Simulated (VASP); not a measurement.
Crystal: Cs2AgBiBr6.

```
Cs Ag Bi Br
1.0
     0.00000    5.61610    5.61610
     5.61610    0.00000    5.61610
     5.61610    5.61610    0.00000
Cs Ag Bi Br
2 1 1 6
Direct
  0.25000 0.25000 0.25000
  0.75000 0.75000 0.75000
  0.50000 0.50000 0.50000
  0.00000 0.00000 0.00000
  0.25055 0.74945 0.25055
  0.25055 0.74945 0.74945
  0.74945 0.25055 0.74945
  0.74945 0.25055 0.25055
  0.25055 0.25055 0.74945
  0.74945 0.74945 0.25055
```

* Program: VASP 6.6.1
* Task: relaxation of cell and atoms
* Functional: PBE
* Potentials or basis: VASP PAW PBE potentials, release 64 (Cs_sv, Ag, Bi_d, Br)
* Cutoff: 600 eV
* k mesh: 4 × 4 × 4
* Occupations: fermi-dirac, width 0.02 eV
* Spin: no spin polarisation

At the start: pressure 1.9 GPa; volume 35.43 Å³/atom.

Task: Where does the relaxation end?

Result: Over 7 steps the energy falls by 13.8 meV/atom and the volume is 37.81 Å³/atom (+6.7 %); space group Fm-3m (No. 225, to 0.1 Å) before and after.

Step by step:
```tsv
step	energy change (eV)	largest force (eV/Å)	pressure (GPa)	volume (Å³)
1	0.0000	0.2944	1.87	354.27
2	-0.1367	0.0207	0.10	375.86
3	-0.1370	0.0353	0.02	377.00
4	-0.1370	0.0292	0.05	376.53
5	-0.1373	0.0193	0.04	376.84
6	-0.1376	0.0058	0.02	377.59
7	-0.1376	0.0009	-0.01	378.07
```

Final structure:
```xyz
10
Lattice="0.0000 5.7391 5.7391 5.7391 0.0000 5.7391 5.7391 5.7391 0.0000" Properties=species:S:1:pos:R:3 pbc="T T T"
Cs    2.8696    2.8696    2.8696
Cs    8.6087    8.6087    8.6087
Ag    5.7391    5.7391    5.7391
Bi    0.0000    5.7391    5.7391
Br    5.7391    2.8855    5.7391
Br    8.5927    5.7391    5.7391
Br    5.7391    8.5927    5.7391
Br    2.8855    5.7391    5.7391
Br    5.7391    5.7391    2.8855
Br    5.7391    5.7391    8.5927
```

Cost: the PBE cell relaxation behind this (10 atoms in its input) took 13 min of wall time on one MPI rank of Intel Xeon Platinum 8559C (Emerald Rapids). Launch command: `mpirun -np 1 vasp_std > vasp.out`. The host was shared, so the time is rough.
